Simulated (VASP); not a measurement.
# Ag5Pt3Au2 (P1) in VASP: a series of runs

Ag5Pt3Au2 is run at these levels: PBE; tasks: single point.

Program: VASP 6.6.1. These are calculated values, not measurements. Logs are shortened: lines on timing, memory, paths and dates and some standing lists are left out, and cuts for length are marked.

**1. The cell of the first run**

The typed cell holds 20 atoms: a = 7.608 Å, b = 7.608 Å, c = 7.643 Å, α = 107.45°, β = 107.04°, γ = 113.81°.

**2. Single point, PBE**

File INCAR:

```
ALGO = Fast
EDIFF = 1E-6
ENCUT = 520
GGA = PE
ISIF = 2
ISMEAR = 0
ISYM = 0
LASPH = T
LCHARG = F
LREAL = Auto
LWAVE = F
NBANDS = 123
NELM = 60
PREC = Accurate
SIGMA = 0.1
```

File KPOINTS:

```
Automatic mesh
0
Gamma
  2 2 2
  0.5 0.5 0.5
```

File POSCAR:

```
Ag5Pt3Au2
1.0
   -6.0521096476      4.1545815487      1.9995460512
    6.0511091274      4.1544206217     -2.0022257574
   -2.0438918476     -4.1522411754     -6.0828847951
Ag Pt Au
10 6 4
Direct
    0.0492019083      0.3473795521      0.8966561756
    0.1016504824      0.7038812443      0.7986204657
    0.6004758393      0.1937375500      0.8026594815
    0.6511483361      0.5549280857      0.7035096229
    0.6948797664      0.8908589041      0.5961558426
    0.9997176621      0.0012338106     -0.0005347157
    0.7580286085      0.2565108363      0.5044101282
    0.8511770950      0.9503581458      0.3002145874
    0.4944861255      0.4969843823      0.9952454007
    0.9452493371      0.6435779816      0.0988139309
    0.5498723117      0.8556500405      0.9078654294
    0.2064203218      0.4057869372      0.5972705272
    0.3477429567      0.4432886624      0.2947527234
    0.7887523150      0.5883899811      0.3896974203
    0.4562225500      0.1569818338      0.1051586078
    0.8979107228      0.2972252621      0.2014096129
    0.1444260187      0.0446515119      0.6914831825
    0.2443523006      0.7389487751      0.4935771526
    0.3055775103      0.1053716367      0.4019771707
    0.3983294348      0.8018002536      0.1979658603
```

Potentials or basis: VASP PAW PBE potentials, release 64 (Ag, Pt, Au).

On the command line:

```bash
$ cat potpaw_PBE.64/Ag/POTCAR potpaw_PBE.64/Pt/POTCAR potpaw_PBE.64/Au/POTCAR > POTCAR
$ mpirun -np 1 vasp_std > vasp.out
```

OUTCAR:

```text
EDIFF = 1E-6
   ENCUT = 520
   GGA = PE
   ISIF = 2
   ISMEAR = 0
   ISYM = 0
   LASPH = T
   LREAL = Auto
   NELM = 60
   PREC = Accurate

 ion  position               nearest neighbor table
   1  0.049  0.347  0.897-   7 2.83  17 2.85  10 2.86   9 2.87  13 2.87   6 2.88   3 2.89  20 2.92
                             2 2.93   5 2.94  16 2.94  12 2.94
   2  0.102  0.704  0.799-   6 2.85  20 2.86  12 2.87  11 2.87  17 2.87   7 2.87  18 2.88   4 2.91
                            14 2.92  15 2.93   1 2.93  10 2.95
   3  0.600  0.194  0.803-  11 2.83  16 2.85   5 2.85  15 2.87   9 2.88  10 2.89   1 2.89  19 2.90
                            17 2.93   7 2.94  18 2.94   4 2.97
   4  0.651  0.555  0.704-   5 2.84  12 2.85  10 2.86  11 2.87   7 2.88   6 2.88   9 2.88  19 2.90
                            13 2.90   2 2.91  14 2.92   3 2.97
   5  0.695  0.891  0.596-   4 2.84  14 2.85   3 2.85   6 2.88  20 2.88  13 2.89  18 2.90  17 2.90
                             8 2.91   1 2.94  11 2.94   7 2.96
   6  1.000  0.001  0.999-  16 2.84   2 2.85  13 2.86   5 2.88   4 2.88   1 2.88  19 2.89   8 2.90
                            11 2.92  17 2.92  15 2.93  10 2.94
   7  0.758  0.257  0.504-   1 2.83   8 2.86  14 2.86  16 2.86   2 2.87  15 2.87   4 2.88  12 2.90
                            19 2.91   3 2.94  20 2.95   5 2.96
   8  0.851  0.950  0.300-  17 2.82  11 2.85   7 2.86  10 2.86  16 2.87   6 2.90   5 2.91  20 2.92
                            19 2.92  14 2.92  12 2.93   9 2.93
   9  0.494  0.497  0.995-  14 2.85  12 2.85  20 2.86   1 2.87   3 2.88   4 2.88  15 2.88  13 2.89
                            11 2.90  10 2.90  17 2.92   8 2.93
  10  0.945  0.644  0.099-  18 2.85   1 2.86   8 2.86   4 2.86  14 2.87  16 2.89   3 2.89   9 2.90
                            20 2.91   6 2.94   2 2.95  19 2.97
  11  0.550  0.856  0.908-  15 2.81   3 2.83  20 2.84   8 2.85  16 2.85   2 2.87   4 2.87   9 2.90
                            12 2.91   6 2.92  18 2.92   5 2.94
  12  0.206  0.406  0.597-  18 2.81  19 2.83  16 2.85   4 2.85   9 2.85  13 2.86   2 2.87   7 2.90
                            11 2.91   8 2.93  17 2.94   1 2.94
  13  0.348  0.443  0.295-  15 2.79  18 2.84  14 2.85  19 2.85   6 2.86  12 2.86   1 2.87   9 2.89
                             5 2.89   4 2.90  16 2.91  20 2.94
  14  0.789  0.588  0.390-  15 2.77  16 2.82   5 2.85  13 2.85   9 2.85   7 2.86  10 2.87   2 2.92
                             4 2.92   8 2.92  18 2.93  17 2.94
  15  0.456  0.157  0.105-  14 2.77  13 2.79  11 2.81  16 2.86   3 2.87   7 2.87  19 2.88   9 2.88
                            20 2.89   6 2.93   2 2.93  17 2.95
  16  0.898  0.297  0.201-  14 2.82   6 2.84   3 2.85  12 2.85  18 2.85  11 2.85  15 2.86   7 2.86
                             8 2.87  10 2.89  13 2.91   1 2.94
  17  0.144  0.045  0.691-   8 2.82   1 2.85   2 2.87  18 2.88  19 2.89   5 2.90   9 2.92   6 2.92
                             3 2.93  12 2.94  14 2.94  15 2.95
  18  0.244  0.739  0.494-  12 2.81  13 2.84  16 2.85  10 2.85  17 2.88   2 2.88   5 2.90  20 2.91
                            11 2.92  14 2.93   3 2.94  19 2.97
  19  0.306  0.105  0.402-  12 2.83  20 2.84  13 2.85  15 2.88  17 2.89   6 2.89   4 2.90   3 2.90
                             7 2.91   8 2.92  18 2.97  10 2.97
  20  0.398  0.802  0.198-  19 2.84  11 2.84   9 2.86   2 2.86   5 2.88  15 2.89  18 2.91  10 2.91
                             8 2.92   1 2.92  13 2.94   7 2.95

IMPORTANT INFORMATION: All symmetrisations will be switched off!
NOSYMM: (Re-)initialisation of all symmetry stuff for point group C_1.

----------------------------------------------------------------------------------------

                                     Primitive cell

  volume of cell :     339.9208

  direct lattice vectors                    reciprocal lattice vectors
    -6.052109648  4.154581549  1.999546051    -0.098801212  0.120323715 -0.048936336
     6.051109127  4.154420622 -2.002225757     0.049921170  0.120325507 -0.098909320
    -2.043891848 -4.152241175 -6.082884795    -0.048909528 -0.000053596 -0.147925154

  length of vectors
     7.608335129  7.608156173  7.643303480     0.163200003  0.163564679  0.155801142

  position of ions in fractional coordinates (direct lattice)
     0.049201908  0.347379552  0.896656176
     0.101650482  0.703881244  0.798620466
     0.600475839  0.193737550  0.802659482
     0.651148336  0.554928086  0.703509623
     0.694879766  0.890858904  0.596155843
     0.999717662  0.001233811  0.999465284
[... 12 lines left out ...]
     0.305577510  0.105371637  0.401977171
     0.398329435  0.801800254  0.197965860

  ion indices of the primitive-cell ions
   primitive index   ion index
                 1           1
                 2           2
                 3           3
                 4           4
                 5           5
                 6           6
[... 12 lines left out ...]
                19          19
[... 64 lines left out ...]
   NUPDOWN=      -1.0000    fix difference up-down
   EMIN   =  10.00;   EMAX   =-10.00  energy-range for DOS
   EFERMI =   0.00;   METHOD = LEGACY
   ISMEAR =     0;   SIGMA  =   0.10  broadening in eV -4-tet -1-fermi 0-gaus
   EFERMI_NEDOS =   21; number of points for ismear=-14 and -15
   IALGO  =     68    algorithm
   IMIX   =      4    mixing-type and parameters
     AMIX     =   0.40;   BMIX     =  1.00
     AMIX_MAG =   1.60;   BMIX_MAG =  1.00
  volume/ion in A,a.u.               =      17.00       114.69
  Fermi-wavevector in a.u.,A,eV,Ry     =   1.403094  2.651464 26.785429  1.968673
  Thomas-Fermi vector in A             =   2.525790
   LORBIT       =      0    0 simple, 1 ext, 2 COOP (PROOUT), +10 PAW based schemes
   GGA     = PE    functional components
   LHFCALC =     F    Hartree Fock is set to
   AEXX    =    0.0000 exact exchange contribution
   IVDW    =     0    specifies the selected vdW correction
   LEPSILON=     F    determine dielectric tensor
   LRPA    =     F    only Hartree local field effects (RPA)
 non-spin polarized calculation
 RMM-DIIS sequential band-by-band and
 Gauss-broadening in eV      SIGMA  =   0.10
  energy-cutoff  :      520.00
  volume of cell :      339.92
 maximum number of plane-waves:      9153
 NGX is ok and might be reduce to    60
   NGX = 29   NGY = 29   NGZ = 29

 number of electron     214.0000004 magnetization

 Free energy of the ion-electron system (eV)
  ---------------------------------------------------
  ext. energy  EPLUGINS =         0.00000000
  ---------------------------------------------------
  free energy    TOTEN  =       -76.54482152 eV

  energy without entropy =      -76.49059832  energy(sigma->0) =      -76.51770992

 E-fermi :   8.6948     XC(G=0): -12.4857

 val. band max:        8.6684150573   @ k =  -0.2500  -0.2500   0.2500
 cond. band min:       8.7172978867   @ k =  -0.2500  -0.2500   0.2500
 fundamental gap:      0.0488828293
 Fermi energy:         8.6947750089

 k-point     1 :       0.2500    0.2500    0.2500
  band No.  band energies     occupation
      1       1.4001      2.00000
      2       1.6285      2.00000
      3       1.8633      2.00000
      4       2.2242      2.00000
      5       2.5950      2.00000
      6       2.6461      2.00000
[... 111 lines left out ...]
    118      13.1417      0.00000
    119      13.2455      0.00000

 k-point     2 :      -0.2500    0.2500    0.2500
  band No.  band energies     occupation
      1       0.7293      2.00000
      2       2.1935      2.00000
      3       2.3165      2.00000
      4       2.3901      2.00000
      5       2.5559      2.00000
      6       2.5951      2.00000
[... 111 lines left out ...]
    118      12.4372      0.00000
    119      12.5242      0.00000

 k-point     3 :       0.2500   -0.2500    0.2500
  band No.  band energies     occupation
      1       0.7056      2.00000
      2       2.2852      2.00000
      3       2.3716      2.00000
      4       2.4147      2.00000
      5       2.4927      2.00000
      6       2.5947      2.00000
[... 111 lines left out ...]
    118      12.5536      0.00000
    119      12.6128      0.00000

 k-point     4 :      -0.2500   -0.2500    0.2500
  band No.  band energies     occupation
      1       0.8143      2.00000
      2       2.0225      2.00000
      3       2.2073      2.00000
      4       2.4026      2.00000
      5       2.4805      2.00000
      6       2.7021      2.00000
[... 111 lines left out ...]
    118      12.3491      0.00000
    119      12.4167      0.00000
 [bands above 119 left out]

------------------------ aborting loop because EDIFF is reached ----------------------------------------

  FORCE on cell =-STRESS in cart. coord.  units (eV):
  Direction    XX          YY          ZZ          XY          YZ          ZX
  --------------------------------------------------------------------------------------
  -------------------------------------------------------------------------------------
  Total       -0.6469456     -0.5876816     -0.6429161      0.0362203      0.0292929     -0.0055477
  in kB       -3.0493031     -2.7699691     -3.0303107      0.1707202      0.1380686     -0.0261486
  external PRESSURE =      -2.9498610 kB  Pullay stress =       0.0000000 kB

 VOLUME and BASIS-vectors are now :
 -----------------------------------------------------------------------------
  energy-cutoff  :      520.00
  volume of cell :      339.92
      direct lattice vectors                 reciprocal lattice vectors
    -6.052109648  4.154581549  1.999546051    -0.098801212  0.120323715 -0.048936336
     6.051109127  4.154420622 -2.002225757     0.049921170  0.120325507 -0.098909320
    -2.043891848 -4.152241175 -6.082884795    -0.048909528 -0.000053596 -0.147925154

 POSITION                                       TOTAL-FORCE (eV/Angst)
 -----------------------------------------------------------------------------------
     -0.02841     -2.07556     -6.05141         0.010306     -0.003938      0.005971
      2.01177      0.03047     -6.06399        -0.001722      0.004445      0.000991
     -4.10237     -0.03324     -4.06971         0.003803     -0.004461     -0.002264
     -2.02079      2.08951     -4.08846        -0.008335     -0.001354      0.011704
     -0.03328      4.11255     -4.02060         0.000261      0.006296     -0.008431
     -8.08573      0.00851     -4.08312         0.003163     -0.004132      0.002317
[... 12 lines left out ...]
     -2.03337      0.03820     -2.04514        -0.009564     -0.008555     -0.000652
      2.03643      4.16391     -2.01311         0.003029      0.004325     -0.002889
 -----------------------------------------------------------------------------------
    total drift:                                0.001409      0.007895     -0.002580

  FREE ENERGIE OF THE ION-ELECTRON SYSTEM (eV)
  ---------------------------------------------------
  free  energy   TOTEN  =       -76.5448215215 eV

  energy  without entropy=      -76.4905983237  energy(sigma->0) =      -76.51770992
```

Run time: 7.1 min. Hardware: 1 thread of Intel Xeon Platinum 8488C (Sapphire Rapids), shared host; peak memory 0.55 GiB.

Results:

```yaml
Free_energy: -76.5448 eV
Pressure: -0.3 GPa
Largest_force: 0.015 eV/Å
Band_gap_on_the_k_mesh: zero (bands 107 and 108 overlap by 0.47 eV)
```

Forces in eV/Å, atoms in the order of the input:
```
Ag   0.010 -0.004  0.006
Ag  -0.002  0.004  0.001
Ag   0.004 -0.004 -0.002
Ag  -0.008 -0.001  0.012
Ag   0.000  0.006 -0.008
Ag   0.003 -0.004  0.002
Ag  -0.004 -0.002 -0.002
Ag   0.001  0.004  0.004
Ag   0.003 -0.003 -0.013
Ag   0.005  0.011  0.009
Pt  -0.011 -0.003  0.002
Pt  -0.003 -0.003  0.011
Pt   0.001  0.001 -0.004
Pt   0.005 -0.009 -0.010
Pt   0.001  0.002 -0.005
Pt   0.000  0.007  0.001
Au  -0.005  0.003  0.003
Au   0.006 -0.001 -0.003
Au  -0.010 -0.009 -0.001
Au   0.003  0.004 -0.003
```

Caveat: the k points lie up to 0.51 Å⁻¹ apart; spin-orbit coupling is left out, which moves the levels of the heavy elements.

**3. Single point, PBE**

File INCAR:

```
SYSTEM = Ag5Pt3Au2
PREC = Accurate
ENCUT = 520
EDIFF = 1E-6
ISMEAR = 0
SIGMA = 0.1
LREAL = Auto
LASPH = .TRUE.
NELM = 60
ALGO = Fast
ISIF = 2
LWAVE = .FALSE.
LCHARG = .TRUE.
GGA = PE
LELF = .TRUE.
LVHAR = .TRUE.
NBANDS = 123
ISYM = 0
```

KPOINTS is that of step 2.

File POSCAR:

```
Ag5Pt3Au2
1.0
   -6.1056289927      4.1393853409      2.0478770497
    6.1145145335      4.1624135933     -2.0672769323
   -1.9942184205     -4.1385709403     -6.0222862188
Ag Pt Au
10 6 4
Direct
    0.0458217720      0.3518520780      0.9016043830
    0.1050353254      0.7026870904      0.8013185889
    0.2552708526      0.7494725867      0.5013135921
    0.6525630683      0.5515019678      0.7011770597
    0.2952387065      0.0972612975      0.3970240906
    0.3540204439      0.4505692440      0.2997068963
    0.7445365041      0.2475218024      0.4967575588
    0.8010892641      0.6007207751      0.3987844238
    0.5048400552      0.5016251828      0.9994704619
    0.8943671816      0.2981039823      0.2013635156
    0.5562028882      0.8529875676      0.9008732469
    0.1421883345      0.0507096396      0.6982709607
    0.7059982567      0.9017974179      0.6004123582
    0.8513378262      0.9479699736      0.3031482273
    0.4409139449      0.1444350166      0.0881721220
    0.9554696862      0.6509677376      0.1037876941
    0.1990344809      0.3984075199      0.6003251350
    0.5951248778      0.1979942948      0.8002073427
    0.4053899552      0.8028292874      0.2004646002
   -0.0026961829      0.9974273648     -0.0009002465
```

Potentials or basis: VASP PAW PBE potentials, release 64 (Ag, Pt, Au).

On the command line:

```bash
$ cat potpaw_PBE.64/Ag/POTCAR potpaw_PBE.64/Pt/POTCAR potpaw_PBE.64/Au/POTCAR > POTCAR
$ mpirun -np 1 vasp_std > vasp.out
```

Wall time 7.3 min (1 thread of Intel Xeon Platinum 8488C (Sapphire Rapids), shared host); peak memory 0.52 GiB.

The run converged. Its results:

| Item | Value |
| --- | --- |
| Free energy | -76.4468 eV |
| Pressure | -0.3 GPa |
| Largest force | 0.015 eV/Å |
| Band gap on the k mesh | zero (bands 107 and 108 overlap by 0.45 eV) |

Forces on the atoms (eV/Å):
```
Ag  -0.003 -0.001  0.006
Ag   0.011  0.002  0.005
Ag   0.008  0.009  0.004
Ag   0.013  0.000  0.000
Ag   0.000 -0.002  0.004
Ag  -0.002 -0.002 -0.010
Ag  -0.012 -0.003 -0.001
Ag   0.002  0.005  0.003
Ag  -0.008 -0.002 -0.003
Ag   0.003  0.003  0.003
Pt   0.008 -0.003  0.003
Pt   0.005  0.003 -0.010
Pt  -0.005  0.003  0.012
Pt  -0.008 -0.002 -0.002
Pt  -0.010 -0.003 -0.011
Pt   0.005  0.001 -0.001
Au   0.003 -0.004  0.011
Au  -0.004  0.002 -0.008
Au   0.002 -0.001 -0.004
Au  -0.009 -0.005 -0.003
```

Levels at points of the mesh, in eV from the Fermi level:
```tsv
k point	band 103	band 104	band 105	band 106	band 107	band 108	band 109	band 110	band 111	band 112
(0.25, 0.25, 0.25)	-0.79	-0.70	-0.01	0.25	0.29	0.42	0.59	0.68	0.75	0.94
```

Caveat: the k points lie up to 0.51 Å⁻¹ apart; spin-orbit coupling is left out, which moves the levels of the heavy elements.

**4. Single point, PBE**

File INCAR:

```
SYSTEM = Ag5Pt3Au2
ALGO = Fast
EDIFF = 1E-6
ENCUT = 520
GGA = PE
ISIF = 2
ISMEAR = 0
ISYM = 0
LASPH = .TRUE.
LCHARG = .FALSE.
LREAL = Auto
LWAVE = .FALSE.
NBANDS = 123
NELM = 100
PREC = Accurate
SIGMA = 0.1
```

KPOINTS is that of step 3.

File POSCAR:

```
Ag5Pt3Au2
1.0
   -6.0140034098      4.1674815578      2.0111161032
    6.0128437016      4.1697978051     -2.0192277223
   -2.0233401975     -4.1622660401     -6.0997965277
Ag Pt Au
10 6 4
Direct
    0.0473958314      0.3448193894      0.8950289755
    0.5549413574      0.8538218907      0.9033656835
    0.3519467811      0.4548930828      0.3035625050
    0.3980170193      0.7991853846      0.2013229154
    0.7488431762      0.2517970425      0.4974265507
    0.8459350193      0.9484844028      0.2982338543
    0.4481334254      0.1529235847      0.1012527611
    0.5022928457      0.4966055167      0.0030222054
    0.9019314685      0.3032989475      0.1998135291
    0.9520197326      0.6489210872      0.0977434727
    0.1067073155      0.7059954784      0.8002792012
    0.1413224690      0.0390585488      0.6961079184
    0.2477016703      0.7536682047      0.5051744307
    0.6965083157      0.8966418932      0.5964317146
    0.0004540757      1.0018568607      0.9944968281
    0.8097443777      0.6087212487      0.4057099712
    0.2030344867      0.4054280884      0.6074959458
    0.5923877856      0.1924912847      0.7908260955
    0.6608848041      0.5575157868      0.7033751586
    0.2886474506      0.0974496908      0.3952488546
```

On the command line:

```bash
$ cat potpaw_PBE.64/Ag/POTCAR potpaw_PBE.64/Pt/POTCAR potpaw_PBE.64/Au/POTCAR > POTCAR
$ mpirun -np 1 vasp_std > vasp.out
```

Wall time 7.8 min (1 thread of Intel Xeon Platinum 8488C (Sapphire Rapids), shared host); peak memory 0.5 GiB.

The run converged. Its results:

```yaml
Free_energy: -76.4756 eV
Pressure: -0.3 GPa
Largest_force: 0.018 eV/Å
Band_gap_on_the_k_mesh: zero (bands 107 and 108 overlap by 0.49 eV)
```

Forces on the atoms (eV/Å):
```
Ag  -0.004 -0.002  0.002
Ag   0.012 -0.008  0.011
Ag  -0.007 -0.010  0.005
Ag  -0.006 -0.003  0.000
Ag   0.001  0.007  0.000
Ag  -0.005 -0.006 -0.002
Ag  -0.002  0.011 -0.006
Ag   0.000  0.006  0.000
Ag   0.000  0.004 -0.007
Ag   0.000  0.002 -0.009
Pt   0.002 -0.017  0.004
Pt   0.012 -0.006  0.002
Pt  -0.003 -0.002 -0.002
Pt  -0.005  0.014  0.008
Pt   0.004  0.010  0.013
Pt   0.002 -0.005 -0.006
Au  -0.006  0.016 -0.007
Au  -0.003 -0.006 -0.009
Au   0.003 -0.001 -0.002
Au   0.004 -0.004  0.003
```

Stress tensor (GPa, compression positive):
```
-0.31  0.02 -0.02
 0.02 -0.21 -0.02
-0.02 -0.02 -0.27
```

Levels at points of the mesh, in eV from the Fermi level:
```csv
k point,band 105,band 106,band 107,band 108,band 109,band 110
"(0.25, 0.25, 0.25)",0.09,0.23,0.34,0.54,0.59,0.70
```

Caveat: the k points lie up to 0.51 Å⁻¹ apart; spin-orbit coupling is left out, which moves the levels of the heavy elements.

**5. Summary**

```tsv
cell	gap on the mesh (eV)	pressure (GPa)	largest force (eV/Å)
a = 7.608, b = 7.608, c = 7.643 Å, angles 107.5, 107.0, 113.8°, 20 atoms, atomic positions A	none	-0.3	0.02
a = 7.656, b = 7.680, c = 7.574 Å, angles 107.0, 107.3, 114.5°, 20 atoms, atomic positions B	none	-0.3	0.01
a = 7.588, b = 7.591, c = 7.657 Å, angles 107.2, 107.5, 113.4°, 20 atoms, atomic positions C	none	-0.3	0.02
```

Alike in all rows: task single point; level PBE; potentials or basis VASP PAW PBE potentials, release 64 (Ag, Pt, Au); no spin polarisation; k mesh 2 × 2 × 2, shifted; cutoff (eV) 520; smearing gaussian 0.1 eV.

Caveats: all runs use coarse meshes; spin-orbit coupling is left out, which moves the levels of the heavy elements.

Absolute energies hang on the potentials; compare differences alone.
